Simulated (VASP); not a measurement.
Crystal: In2GeS2.

```
In Ge S
1.0
    -2.73002    2.73002    4.81727
     2.73002   -2.73002    4.81727
     2.73002    2.73002   -4.81727
In Ge S
2 1 2
Cartesian
  0.0000 0.0000 7.7053
  0.0000 0.0000 1.9293
  0.0000 0.0000 4.8173
  0.0000 2.7300 2.4086
  2.7300 0.0000 2.4086
```

The cell was generated, and may not be a known phase.

* Program: VASP 6.6.1
* Task: relaxation of cell and atoms
* Functional: PBE
* Potentials or basis: VASP PAW PBE potentials, release 64 (In_d, Ge_d, S)
* Cutoff: 600 eV
* k mesh: 4 × 4 × 4
* Occupations: gaussian, width 0.1 eV
* Spin: no spin polarisation

At the start: pressure -2.5 GPa; volume 28.72 Å³/atom.

Problem. How do energy, volume and symmetry change on relaxing?

Solution. Over 17 steps the energy falls by 157.8 meV/atom and the volume is 23.92 Å³/atom (-16.7 %); space group I4/mmm (No. 139, to 0.1 Å) before and after.

Step by step:
| step | energy change (eV) | largest force (eV/Å) | pressure (GPa) | volume (Å³) |
| --- | --- | --- | --- | --- |
| 1 | 0.0000 | 0.3072 | -2.53 | 143.61 |
| 2 | -0.1475 | 0.7894 | -0.63 | 134.36 |
| 3 | -0.1853 | 1.1710 | 1.13 | 128.23 |
| 4 | -0.3031 | 1.3548 | 1.36 | 125.60 |
| 5 | -0.5630 | 1.3016 | 3.02 | 117.60 |
| 6 | -0.6899 | 0.3657 | 1.09 | 120.00 |
| 7 | -0.6969 | 0.0598 | 0.62 | 120.71 |
| 8 | -0.7253 | 0.1359 | 0.07 | 121.59 |
| 9 | -0.7408 | 0.2443 | -0.54 | 122.73 |
| 10 | -0.7415 | 0.2717 | -0.66 | 122.98 |
| 11 | -0.7525 | 0.2715 | -0.37 | 121.85 |
| 12 | -0.7696 | 0.2786 | 0.80 | 118.45 |
| 13 | -0.7782 | 0.1931 | 0.66 | 118.60 |
| 14 | -0.7873 | 0.1218 | 0.35 | 118.97 |
| 15 | -0.7876 | 0.0570 | 0.39 | 118.90 |
| 16 | -0.7876 | 0.0709 | 0.39 | 118.92 |
| 17 | -0.7892 | 0.0290 | 0.09 | 119.61 |

Final structure:
```xyz
5
Lattice="-2.6184 2.6184 4.3612 2.6184 -2.6184 4.3612 2.6184 2.6184 -4.3612" Properties=species:S:1:pos:R:3 pbc="T T T"
In    0.0000    0.0000    7.3318
In    0.0000    0.0000    1.3906
Ge    0.0000    0.0000    4.3612
S     0.0000    2.6184    2.1806
S     2.6184    0.0000    2.1806
```

Caveat: the volume moved by over 15 % at a fixed basis, so the end points are rough.

Run time: the PBE cell relaxation behind this (5 atoms in its input) needed 30 min of wall time on one MPI rank of Intel Xeon Platinum 8259CL (Skylake/Cascade Lake). Launch command: `mpirun -np 1 vasp_std > vasp.out`. The host was shared, so the time is rough.
